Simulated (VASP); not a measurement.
B:

```
CELL_PARAMETERS angstrom
0.00000 1.48125 1.48125
1.48125 0.00000 1.48125
1.48125 1.48125 0.00000
ATOMIC_POSITIONS crystal
B 0.00000 0.00000 0.00000
```

This isn't the form of B at room conditions, which is rhombohedral.

| Property | Result |
| --- | --- |
| Program | VASP 6.6.1 |
| Task | relaxation of cell and atoms |
| Functional | PBEsol |
| Potentials or basis | VASP PAW PBE potentials, release 64 (B) |
| Cutoff | 500 eV |
| k mesh | 23 × 23 × 23 |
| Occupations | fermi-dirac, width 0.1 eV |
| Spin | no spin polarisation |

At the start: pressure -24.6 GPa; volume 6.50 Å³/atom.

Task: Where does the relaxation end?

Result: Over 3 steps the energy falls by 55.8 meV/atom and the volume is 5.83 Å³/atom (-10.3 %); space group Fm-3m (No. 225, to 0.1 Å) before and after.

Step by step:
```
step  energy change (eV)  largest force (eV/Å)  pressure (GPa)  volume (Å³)
   1              0.0000                0.0000          -24.59         6.50
   2             -0.0475                0.0000           11.98         5.61
   3             -0.0558                0.0000            0.05         5.83
```

Final structure:
```
B
1.0
     0.00000    1.42870    1.42870
     1.42870    0.00000    1.42870
     1.42870    1.42870    0.00000
B
1
Direct
  0.00000 0.00000 0.00000
```

Caveat: the PAW data sets were made with another functional, which shifts forces and pressure a little; an odd number of electrons without spin polarisation forces a metal; a magnetic or distorted state may lie lower.

Run time: the PBEsol cell relaxation behind this took 8.9 s of wall time on one MPI rank of Intel Xeon 8481C. Launch command: `mpirun -np 1 vasp_std > vasp.out`. The host was shared, so the time is rough.
